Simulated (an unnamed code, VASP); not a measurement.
# Two plane-wave programs on C

Contents of POSCAR:

```
C
1.0
    0.0000000000      1.7623229011      1.7840813067
    1.7623229011      0.0000000000      1.7840813067
    1.7623229011      1.7623229011      0.0000000000
C
2
Direct
    0.0000000000      0.0000000000      0.0000000000
    0.2500000000      0.2500000000      0.2500000000
```

Contents of INCAR.step1:

```
SYSTEM = C
ALGO = Normal
EDIFF = 1E-5
ENCUT = 520
GGA = PE
ISIF = 2
ISMEAR = 0
LASPH = .True.
LCHARG = .False.
LREAL = .False.
LWAVE = .True.
NBANDS = 11
NELM = 100
PREC = Accurate
SIGMA = 0.01
```

File INCAR.step2:

```
SYSTEM = C
ALGO = Normal
EDIFF = 1E-7
ENCUT = 520
GGA = PE
HFSCREEN = 0.2079
ISIF = 2
ISMEAR = 0
ISTART = 1
LASPH = .True.
LCHARG = .False.
LHFCALC = .True.
LREAL = .False.
LWAVE = .False.
NBANDS = 11
NELM = 100
PREC = Accurate
PRECFOCK = Normal
SIGMA = 0.01
```

File KPOINTS:

```
k-points
0
Gamma
  8 8 8
  0 0 0
```

Input for the unnamed code:

```yaml
crystal:
  lattice:
    - [0.0, 1.7623229011, 1.7840813067]
    - [1.7623229011, 0.0, 1.7840813067]
    - [1.7623229011, 1.7623229011, 0.0]
  atoms:
    - { symbol: C, position: [0.0, 0.0, 0.0] }
    - { symbol: C, position: [0.25, 0.25, 0.25] }
kpoints:
  mp_grid: { grid: [8, 8, 8] }
  band_path:
    path:
      - [0.0, 0.0, 0.0]
      - [0.5, 0.0, 0.5]
      - [0.625, 0.25, 0.625]
      - [0.375, 0.375, 0.75]
      - [0.5, 0.5, 0.5]
      - [0.5, 0.25, 0.75]
      - [0.0, 0.364583, 0.364583]
    npoints: 1
hamiltonian:
  xc: hse06
scf:
  occupations: { method: fixed }
  n_extra_bands: 4
output:
  forces: true
  stress: true
  eigenvalues: true
```

Change from the starting cell: epitaxial_xy strain -1.0%.

Alike in both runs: task single point; functional HSE06; k mesh 8 × 8 × 8; no spin polarisation.

|  | VASP | unnamed code |
| --- | --- | --- |
| version | VASP 6.6.1 | unnamed code |
| potentials or method | VASP PAW PBE potentials, release 64 (C) | plane waves, PAW |
| plane-wave cutoff (eV) | 520 | 420 |
| occupations | gaussian, width 0.01 eV | fixed |
| valence electrons in the cell | 8 | 8 |

```tsv
	VASP	unnamed code	unnamed code less VASP
gap on the k mesh at the Fermi level (eV)	5.17	5.18	+0.008
pressure (GPa)	3.5	2.5	-0.99
traceless stress, the component that is largest in VASP (GPa)	-8.32	-8.33	-0.011
```

The unnamed code's warnings: stress exchange threshold loose, stress scf threshold loose.

How long it took:

|  | unnamed code | VASP |
| --- | --- | --- |
| wall time | 26 s | not given |
| run on | 2 threads | 1 core |
| processor | AMD EPYC 7R13 (Zen 3) | Intel Xeon 6975P-C (Granite Rapids) |
| GPUs | 1 NVIDIA H100 GPU | none |
| launch command | not recorded | `mpirun -np 1 vasp_std > vasp.out` |

Each time is that of a single run on a host shared with other jobs, which can slow it. A time includes anything else that the run computed. The unnamed code was a development build. These times show the scale of the cost.
